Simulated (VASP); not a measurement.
## AlSi2N: single point with PBE

Crystal: AlSi2N.

```
Al Si N
1.0
     3.47864    0.00000    0.00000
     0.00000    4.78702    0.00000
     0.00000    0.00000    4.65062
Al Si N
1 2 1
Direct
  0.50000 0.50000 0.00000
  0.00000 0.25692 0.50000
  0.00000 0.74308 0.50000
  0.00000 0.50000 0.00000
```

The cell was generated, and may not be a known phase.

* Program: VASP 6.6.1
* Task: single point
* Functional: PBE
* Potentials or basis: VASP PAW PBE potentials, release 64 (Al, Si, N)
* Cutoff: 600 eV
* k mesh: 7 × 5 × 4
* Occupations: gaussian, width 0.2 eV
* Spin: no spin polarisation

```json
{
  "Pressure": "-0.4 GPa",
  "Largest force": "0.024 eV/Å",
  "Band gap on the k mesh": "zero (bands 8 and 9 overlap by 1.94 eV)"
}
```

Forces in eV/Å, atoms in the order of the input:
```
Al   0.000  0.000  0.000
Si   0.000  0.024  0.000
Si   0.000 -0.024  0.000
N    0.000  0.000  0.000
```

Stress tensor (GPa, compression positive):
```
-0.50  0.00  0.00
 0.00 -0.23  0.00
 0.00  0.00 -0.38
```

Levels at points of the mesh, in eV from the Fermi level:
```csv
k point,band 4,band 5,band 6,band 7,band 8,band 9,band 10,band 11,band 12,band 13
"(0.00, 0.00, 0.00)",-5.53,-5.29,-4.05,-1.28,0.17,1.38,1.45,2.01,4.59,5.32
"(0.00, 0.00, 0.50)",-4.86,-4.30,-3.88,-2.64,-0.99,0.92,2.79,3.44,3.79,3.95
```

Run time: 38 s on 1 thread of Intel Xeon 8481C (shared host), peak memory 0.22 GiB.
